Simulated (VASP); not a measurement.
Input of a VASP 6.6.1 run:

The input INCAR:

```
  ALGO = Normal
  EDIFF = 1E-7
  EDIFFG = -0.02
  ENCUT = 520
  GGA = LIBXC
  GGA_COMPAT = False
  IBRION = 2
  ISIF = 2
  ISMEAR = -1
  LASPH = True
  LCHARG = False
  LIBXC1 = GGA_X_PBE_R
  LIBXC2 = GGA_C_PBE
  LREAL = False
  LWAVE = False
  NELM = 120
  NELMDL = -8
  NELMIN = 4
  NSW = 60
  PREC = Accurate
  SIGMA = 0.02
```

The input KPOINTS:

```
k-points
0
Gamma
  1 1 1
```

File POSCAR:

```
N
1.0
    9.0000000000      0.0000000000      0.0000000000
    0.0000000000      9.5000000000      0.0000000000
    0.0000000000      0.0000000000     10.0000000000
N
2
Direct
    0.5000000000      0.5000000000      0.4445000000
    0.5000000000      0.5000000000      0.5555000000
```

Potentials or basis: VASP PAW PBE potentials, release 64 (N).

Launch:

```console
$ cat potpaw_PBE.64/N/POTCAR > POTCAR
$ mpirun -np 1 vasp_gam > vasp.out
```

Estimate the energy gained by relaxing.

1.6 meV/atom.

Predict the gap between the frontier levels.

8.06 eV.

Final structure:
```
N
1.0
     9.00000    0.00000    0.00000
     0.00000    9.50000    0.00000
     0.00000    0.00000   10.00000
N
2
Direct
  0.50000 0.50000 0.44418
  0.50000 0.50000 0.55582
```

Caveat: the standard files for N, O and F lose accuracy on very short bonds.

The VASP run behind this (2 atoms in its input) needed 3.6 min (wall time) on one MPI rank of Intel Xeon Platinum 8488C (Sapphire Rapids). The host was shared with other jobs.
